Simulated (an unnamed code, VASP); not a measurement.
## YH3O3: VASP beside the unnamed code

```
Y H O
1.0
     6.26100    0.00000    0.00000
    -3.13050    5.42219    0.00000
     0.00000    0.00000    3.54400
Y H O
2 6 6
Direct
  0.33333 0.66667 0.25000
  0.66667 0.33333 0.75000
  0.27537 0.13513 0.25000
  0.14024 0.27537 0.75000
  0.86487 0.14024 0.25000
  0.72463 0.86487 0.75000
  0.85976 0.72463 0.25000
  0.13513 0.85976 0.75000
  0.39474 0.31029 0.25000
  0.08444 0.39474 0.75000
  0.68971 0.08444 0.25000
  0.60526 0.68971 0.75000
  0.91556 0.60526 0.25000
  0.31029 0.91556 0.75000
```

Alike in both runs: task electric field gradients; functional r2SCAN; k mesh 5 × 5 × 7; occupations fermi-dirac, width 0.02 eV; no spin polarisation.

```csv
,VASP,unnamed code
version,VASP 6.6.1,unnamed code
potentials or method,"VASP PAW PBE potentials, release 64 (Y_sv, H, O)","plane-wave PAW, scalar-relativistic"
plane-wave cutoff (eV),520,500
valence electrons in the cell,64,64
```

```tsv
	VASP	unnamed code	unnamed code less VASP
gap on the k mesh at the Fermi level (eV)	4.36	4.43	+0.066
pressure (GPa)	-1.0	-1.2	-0.27
traceless stress, the component that is largest in VASP (GPa)	0.22	0.66	+0.441
rms of the force components (eV/Å)	0.118	0.208	+0.0892
size of Vzz on the site where it differs most (V/Å²)	126.4	132.0	+5.56
```

VASP's potentials were made for PBE, not for r2SCAN. Atom by atom the forces differ by 0.089 eV/Å (rms over components).

Cost of the runs:

- unnamed code: 12 s of wall time on 1 thread of an Intel Xeon Platinum 8488C (Sapphire Rapids), started by `dft run input.yaml --threads 1 --pin off --max-ram 3072MiB --backend cpu --events-out ev --progress --plain --runs-dir out`.

Each run was timed once on a host shared with other jobs, which can slow it. A time includes anything else that the run computed. The unnamed code was a development build. These times show the scale of the cost.
